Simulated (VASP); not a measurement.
Wanted: the native input for a VASP 6.6.1 run.

| Property | Result |
| --- | --- |
| Task | single point |
| Functional | PBEsol |
| Potentials or basis | VASP PAW PBE potentials, release 64 (W_sv) |
| Cutoff | 520 eV |
| k mesh | 14 × 14 × 14 |
| Occupations | gaussian, width 0.15 eV |
| Spin | no spin polarisation |
| Dipole correction | no |
| Further INCAR settings | ALGO = Fast; EDIFF = 1e-06; NBANDS = 66 |

The structure of W lies in POSCAR:

```
W
1.0
    0.0000000000      3.9979915338      3.9979915338
    3.9979915338      0.0000000000      3.9979915338
    3.9979915338      3.9979915338      0.0000000000
W
8
Direct
    0.0000000000      0.0000000000      0.0000000000
    0.0000000000      0.0000000000      0.5000000000
    0.0000000000      0.5000000000      0.0000000000
    0.0000000000      0.5000000000      0.5000000000
    0.5000000000      0.0000000000      0.0000000000
    0.5000000000      0.0000000000      0.5000000000
    0.5000000000      0.5000000000      0.0000000000
    0.5000000000      0.5000000000      0.5000000000
```

This isn't the form of W at room conditions, which is bcc.

These files were run (other wordings do the same):

INCAR

```
PREC = Accurate
ENCUT = 520
EDIFF = 1E-6
ISMEAR = 0
SIGMA = 0.15
LREAL = False
LASPH = True
NELM = 80
ALGO = Fast
ISIF = 2
LWAVE = False
LCHARG = False
GGA = PS
NBANDS = 66
```

KPOINTS

```
regular mesh
0
Gamma
  14 14 14
```

Potentials or basis: VASP PAW PBE potentials, release 64 (W_sv).

Launch:

```sh
$ cat potpaw_PBE.64/W_sv/POTCAR > POTCAR
$ mpirun -np 1 vasp_std > vasp.out
```

Results of the run:

* Pressure: 1.0 GPa
* Band gap on the k mesh: zero (bands 56 and 57 overlap by 0.91 eV)

Caveat: the PAW data sets were made with another functional, which shifts forces and pressure a little; spin-orbit coupling is left out, which moves the levels of the heavy elements.

It took 16 min on 1 thread of Intel Xeon 8259CL, with other jobs on the host, peak memory 0.66 GiB.
